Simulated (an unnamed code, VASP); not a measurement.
One calculation of C, two programs

File INCAR:

```
SYSTEM = C
PREC = Accurate ; ENCUT = 520
EDIFF = 1E-7 ; ISMEAR = 0
SIGMA = 0.05 ; LREAL = .False.
LASPH = .True. ; NELM = 60
ALGO = Normal ; ISIF = 2
LWAVE = .False. ; LCHARG = .False.
GGA = PS ; IVDW = 12
NBANDS = 31
```

File KPOINTS:

```
Automatic mesh
0
Gamma
  8 11 3
  0 0 0
```

The input POSCAR:

```
C
1.0
    0.0000000000      1.4191802056     -3.2829684911
   -2.4580922212      0.0000000000      0.0000000000
    3.2774562949     11.3252276170      0.9439590647
C
10
Direct
   -0.0737026837      0.6482220126      0.7861665095
    0.7176294732      0.6805953725      0.0604465293
    0.7697964340      0.4225020325      0.2418765244
   -0.1780366053      1.1644086925      0.4233065194
   -0.1258696445      0.9063153526      0.6047365144
    0.7345374875      0.2613112876      0.1209834657
   -0.2132955517      1.0032179476      0.3024134607
   -0.1611285910      0.7451246077      0.4838434558
   -0.1089616302      1.4870312677      0.6652734508
   -0.0567946695      1.2289379278      0.8467034458
```

Input for the unnamed code:

```yaml
crystal:
  lattice:
    - [0.0, 1.4191802056, -3.2829684911]
    - [-2.4580922212, 0.0, 0.0]
    - [3.2774562949, 11.325227617, 0.9439590647]
  atoms:
    - { symbol: C, position: [-0.0737026837, 0.6482220126, 0.7861665095] }
    - { symbol: C, position: [0.7176294732, 0.6805953725, 0.0604465293] }
    - { symbol: C, position: [0.769796434, 0.4225020325, 0.2418765244] }
    - { symbol: C, position: [-0.1780366053, 1.1644086925, 0.4233065194] }
    - { symbol: C, position: [-0.1258696445, 0.9063153526, 0.6047365144] }
    - { symbol: C, position: [0.7345374875, 0.2613112876, 0.1209834657] }
    - { symbol: C, position: [-0.2132955517, 1.0032179476, 0.3024134607] }
    - { symbol: C, position: [-0.161128591, 0.7451246077, 0.4838434558] }
    - { symbol: C, position: [-0.1089616302, 1.4870312677, 0.6652734508] }
    - { symbol: C, position: [-0.0567946695, 1.2289379278, 0.8467034458] }
basis:
  ecutwfc: 520.0
kpoints:
  mp_grid: { grid: [8, 11, 3] }
hamiltonian:
  xc: pbesol
  pseudopotentials: { kind: paw, paw: { folder: soft_1 } }
  dispersion: d3bj
scf:
  occupations: { method: gaussian, width: 0.05 }
output:
  forces: true
  stress: true
  eigenvalues: true
```

Alike in both runs: task single point; functional PBEsol; dispersion D3(BJ); k mesh 8 × 11 × 3; occupations gaussian, width 0.05 eV; no spin polarisation.

|  | VASP | unnamed code |
| --- | --- | --- |
| version | VASP 6.6.1 | unnamed code |
| potentials or method | VASP PAW PBE potentials, release 64 (C) | scalar-relativistic, plane waves, PAW |
| plane-wave cutoff (eV) | 520 | 520 |
| valence electrons in the cell | 40 | 40 |

The unnamed code gave:

- gap on the k mesh at the Fermi level (eV): none
- pressure (GPa): -6.3
- traceless stress, the component that is largest in VASP (GPa): -5.64
- rms of the force components (eV/Å): 0.945

Q: Estimate VASP's values.

A: gap on the k mesh at the Fermi level (eV): none; pressure (GPa): -5.7; traceless stress, the component that is largest in VASP (GPa): -5.37; rms of the force components (eV/Å): 0.951.

VASP's potentials were made for PBE, not for PBEsol, and the unnamed code warns of the same on its side. Atom by atom the forces differ by 0.017 eV/Å (rms over components). A gap of «none» marks a metal or a gap that the smearing closes.

Time and hardware:

|  | unnamed code | VASP |
| --- | --- | --- |
| wall time | 41 s | not given |
| run on | 2 threads | 1 core |
| processor | Arm Neoverse N1 | Intel Xeon 6975P-C (Granite Rapids) |
| launch command | `dft run input.yaml --threads 2 --pin off --max-ram 4096MiB --backend cpu --events-out ev --progress --plain --runs-dir out` | `mpirun -np 1 vasp_std > vasp.out` |

Each run was timed once on a shared host, so it is rough. A time includes anything else that the run computed. The unnamed code was a development build.
